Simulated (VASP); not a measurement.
**Pd: electric field gradients with PBE**

Crystal: Pd.

```xyz
1
Lattice="2.6129 0.0000 0.0000 0.0000 2.6129 0.0000 0.0000 0.0000 2.6129" Properties=species:S:1:pos:R:3 pbc="T T T"
Pd    0.0000    0.0000    0.0000
```

- Program: VASP 6.6.1
- Task: electric field gradients
- Functional: PBE
- Potentials or basis: VASP PAW PBE potentials, release 64 (Pd)
- Cutoff: 520 eV
- k mesh: 13 × 13 × 13
- Occupations: fermi-dirac, width 0.03 eV
- Spin: no spin polarisation
- Dipole correction: no
- Further INCAR settings: ALGO = Normal; EDIFF = 1e-08; NBANDS = 11

| Quantity | Value |
| --- | --- |
| Pressure | -0.3 GPa |
| Band gap on the k mesh | zero (band 5 reaches 8.22 eV, above the bottom of band 6 at 6.56 eV) |

Levels at points of the mesh, in eV from the Fermi level:
```csv
k point,band 2,band 3,band 4,band 5,band 6,band 7,band 8,band 9
"(0.00, 0.00, 0.00)",-4.46,-4.46,0.00,0.00,0.00,16.44,16.44,16.44
```

It took 22 s on 1 thread of Intel Xeon 8259CL, on a shared host, peak memory 0.13 GiB.

Caveat: without QUAD_EFG the Cq values of the log hold for a quadrupole moment of 1 mb, not for the nuclei.
